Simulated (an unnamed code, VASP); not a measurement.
One calculation of AgCl, two programs

File POSCAR:

```
AgCl
1.0
    0.0103993125      2.7731500000      2.7731500000
    2.7835493125      0.0000000000      2.7835493125
    2.7731500000      2.7731500000      0.0103993125
Ag Cl
1 1
Direct
    0.5000000000      0.5000000000      0.5000000000
    0.0000000000      0.0000000000      0.0000000000
```

Contents of INCAR.step1:

```
SYSTEM = AgCl
PREC     = Accurate       ! precision mode
ENCUT    = 520            ! plane-wave cutoff, eV
ISMEAR   = 0              ! smearing method
SIGMA    = 0.05           ! smearing width, eV
LREAL    = .False.        ! projectors in reciprocal space
LASPH    = .True.         ! aspherical terms in the spheres
NELM     = 100            ! most SCF steps
NBANDS   = 16             ! bands
GGA      = PE             ! functional
ALGO     = Normal         ! electronic algorithm
EDIFF    = 1E-4           ! SCF threshold, eV
LWAVE    = .True.         ! write WAVECAR
LCHARG   = .False.        ! write CHGCAR
```

Contents of INCAR.step2:

```
SYSTEM = AgCl
PREC     = Accurate       ! precision mode
ENCUT    = 520            ! plane-wave cutoff, eV
EDIFF    = 1E-6           ! SCF threshold, eV
ISMEAR   = 0              ! smearing method
SIGMA    = 0.05           ! smearing width, eV
LREAL    = .False.        ! projectors in reciprocal space
LASPH    = .True.         ! aspherical terms in the spheres
NELM     = 100            ! most SCF steps
ALGO     = Normal         ! electronic algorithm
ISIF     = 2              ! what is computed and relaxed
LWAVE    = .False.        ! write WAVECAR
LCHARG   = .False.        ! write CHGCAR
METAGGA  = R2SCAN         ! meta-GGA
LMIXTAU  = .True.       
NBANDS   = 16             ! bands
ISTART   = 1
```

Contents of KPOINTS:

```
Automatic mesh
0
Gamma
  8 8 8
  0 0 0
```

Input for the unnamed code:

```yaml
crystal:
  lattice:
    - [0.0103993125, 2.77315, 2.77315]
    - [2.7835493125, 0.0, 2.7835493125]
    - [2.77315, 2.77315, 0.0103993125]
  atoms:
    - { symbol: Ag, position: [0.5, 0.5, 0.5] }
    - { symbol: Cl, position: [0.0, 0.0, 0.0] }
basis:
  ecutwfc: 500
kpoints:
  mp_grid: { grid: [8, 8, 8] }
hamiltonian:
  xc: r2scan
scf:
  occupations: { method: gaussian, width: 0.05 }
output:
  forces: true
  stress: true
  eigenvalues: true
```

Change from the starting cell: strain +0.0075 x Voigt [0, 0, 0, 0, 1, 0], atoms carried along.

Alike in both runs: task single point; functional r2SCAN; k mesh 8 × 8 × 8; occupations gaussian, width 0.05 eV; no spin polarisation.

```csv
,VASP,unnamed code
version,VASP 6.6.1,unnamed code
potentials or method,"VASP PAW PBE potentials, release 64 (Ag, Cl)","scalar-relativistic, plane waves, PAW"
plane-wave cutoff (eV),520,500
valence electrons in the cell,18,26
```

|  | VASP | unnamed code | unnamed code less VASP |
| --- | --- | --- | --- |
| gap on the k mesh at the Fermi level (eV) | 1.42 | 1.47 | +0.053 |
| least direct gap on the mesh (eV) | 3.70 | 3.74 | +0.044 |
| pressure (GPa) | -0.1 | 0.0 | +0.08 |

VASP's potentials were made for PBE, not for r2SCAN. VASP's potentials hold 18 valence electrons a cell and the unnamed code's 26, so a difference there can come from the potentials and not from the codes.

Cost of the runs:

|  | unnamed code | VASP |
| --- | --- | --- |
| wall time | 11 s | not given |
| run on | 1 thread | 1 core |
| processor | Arm Neoverse V1 | Intel Xeon 8259CL |
| launch command | `dft run input.yaml --threads 1 --pin off --max-ram 2560MiB --backend cpu --events-out ev --progress --plain --runs-dir out` | `mpirun -np 1 vasp_std > vasp.out` |

Each time is that of a single run on a shared host, so it is rough. A run may also have computed things that aren't shown. The unnamed code was a development build.
